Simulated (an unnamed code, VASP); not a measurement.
**W7Au: VASP beside the unnamed code**

```
CELL_PARAMETERS angstrom
0.00000 4.40495 4.40495
4.40495 0.00000 4.40495
4.40495 4.40495 0.00000
ATOMIC_POSITIONS crystal
W 0.20760 0.79240 0.79240
W 0.79240 0.20760 0.20760
W 0.79240 0.79240 0.20760
W 0.20760 0.20760 0.79240
W 0.20760 0.79240 0.20760
W 0.79240 0.20760 0.79240
W 0.75000 0.75000 0.75000
Au 0.50000 0.50000 0.50000
```

Alike in both runs: functional PBE; k mesh 8 × 8 × 8; occupations gaussian, width 0.1 eV; no spin polarisation.

The unnamed code relaxed the structure, and its values are those at the end. VASP's run is a single point on that final structure, the one shown.

```csv
,VASP,unnamed code
version,VASP 6.6.1,unnamed code
potentials or method,"VASP PAW PBE potentials, release 64 (W_sv, Au_sv_GW)","scalar-relativistic, plane waves, PAW"
plane-wave cutoff (eV),540,420
valence electrons in the cell,117,117
```

VASP gave:

- gap on the k mesh at the Fermi level (eV): none
- pressure (GPa): 0.3
- rms of the force components (eV/Å): 0.023

Question: What did the unnamed code give for the same quantities?

Answer: gap on the k mesh at the Fermi level (eV): none; pressure (GPa): 0.0; rms of the force components (eV/Å): 0.001.

A gap of «none» marks a metal or a gap that the smearing closes.

Neither program's run includes spin-orbit coupling.

How long it took:

|  | VASP | unnamed code |
| --- | --- | --- |
| wall time | not given | 126 s |
| run on | 1 core | 1 thread |
| processor | AMD EPYC 7R13 (Zen 3) | AMD EPYC 7B13 (Zen 3) |
| launch command | `mpirun -np 1 vasp_std > vasp.out` | `dft run input.yaml --threads 1 --pin off --max-ram 2560MiB --backend cpu --events-out ev --progress --plain --runs-dir out` |

Each run was timed once on a host shared with other jobs, which can slow it. The unnamed code's time covers its whole relaxation, of 4 steps. The unnamed code was a development build. These times show the scale of the cost.
